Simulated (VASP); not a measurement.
The system is Mg2Si.

```xyz
3
Lattice="0.0000 3.1690 3.1690 3.1690 0.0000 3.1690 3.1690 3.1690 0.0000" Properties=species:S:1:pos:R:3 pbc="T T T"
Si    0.0000    0.0000    0.0000
Mg    1.5845    1.5845    1.5845
Mg    4.7534    4.7534    4.7534
```

Base run:

| Item | Value |
| --- | --- |
| Program | VASP 6.6.1 |
| Functional | PBE |
| Potentials or basis | VASP PAW PBE potentials, release 64 (Si, Mg) |
| Cutoff | 600 eV |
| k mesh | 6 × 6 × 6 |
| Occupations | gaussian, width 0.01 eV |
| Spin | no spin polarisation |

Its results: band gap on the k mesh 0.19 eV (least direct gap 1.91 eV); pressure 0.6 GPa.

Question: After a change of settings the same cell gave: band gap on the k mesh 0.74 eV (least direct gap 2.83 eV); pressure -0.5 GPa. Which change was it?
A. occupations from gaussian, width 0.01 eV to methfessel-paxton, width 0.05 eV
B. k mesh from 6 × 6 × 6 to 4 × 4 × 4
C. functional from PBE to PBE-based screened hybrid with 35 % exact exchange; cutoff from 600 eV to 520 eV; k mesh from 6 × 6 × 6 to 4 × 4 × 4
D. functional from PBE to PBEsol

Answer: C.

Caveats: some runs use coarse meshes; the structure was generated, so it needn't be the stable form of Mg2Si; semilocal functionals underestimate gaps, and a narrow one can read as zero (at least some runs); the PAW data sets were made with another functional, which shifts forces and pressure a little (at least some runs).

Time and hardware: 7 timed runs behind this (inputs of 3 atoms) took 10 s to 4.9 min of wall time each (median 19 s), on one MPI rank of AMD EPYC 7R13 (Zen 3). Of these: PBEsol single point, 15 s; PBE single point (3 runs), 10 to 19 s each. Launch command: `mpirun -np 1 vasp_std > vasp.out`. The times give a sense of scale, and aren't a controlled comparison. The hosts were shared with other jobs, which can slow a run.
